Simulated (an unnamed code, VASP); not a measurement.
# SiC: VASP beside the unnamed code

```
CELL_PARAMETERS angstrom
3.00368 0.00000 0.00000
-1.50184 2.60127 0.00000
0.00000 0.00000 5.19307
ATOMIC_POSITIONS crystal
Si 0.33333 0.66667 0.00460
Si 0.66667 0.33333 0.50460
C 0.33333 0.66667 0.41030
C 0.66667 0.33333 0.91030
```

Alike in both runs: task single point; functional LDA; k mesh 12 × 12 × 6; occupations gaussian, width 0.05 eV; no spin polarisation.

|  | VASP | unnamed code |
| --- | --- | --- |
| version | VASP 6.6.1 | unnamed code |
| potentials or method | VASP PAW LDA potentials, release 64 (Si, C), cutoff 520 eV | scalar-relativistic, plane waves, PAW |
| valence electrons in the cell | 16 | 16 |

```tsv
	VASP	unnamed code	unnamed code less VASP
gap on the k mesh at the Fermi level (eV)	2.29	2.30	+0.018
least direct gap on the mesh (eV)	4.48	4.49	+0.008
pressure (GPa)	6.9	6.6	-0.33
traceless stress, the component that is largest in VASP (GPa)	-23.92	-23.73	+0.191
rms of the force components (eV/Å)	1.169	1.164	-0.0050
```

LDA's correlation is that of Perdew and Zunger in VASP and of Perdew and Wang (1992) in the unnamed code. Atom by atom the forces differ by 0.005 eV/Å (rms over components).

Time and hardware:

- unnamed code: 9.7 s of wall time on 1 thread of an Arm Neoverse N1, started by `dft run input.yaml --threads 1 --pin off --max-ram 2048MiB --backend cpu --events-out ev --progress --plain --runs-dir out`.

Each time is that of a single run on a shared host, so it is rough. A run may also have computed things that aren't shown. The unnamed code was a development build. These times show the scale of the cost.
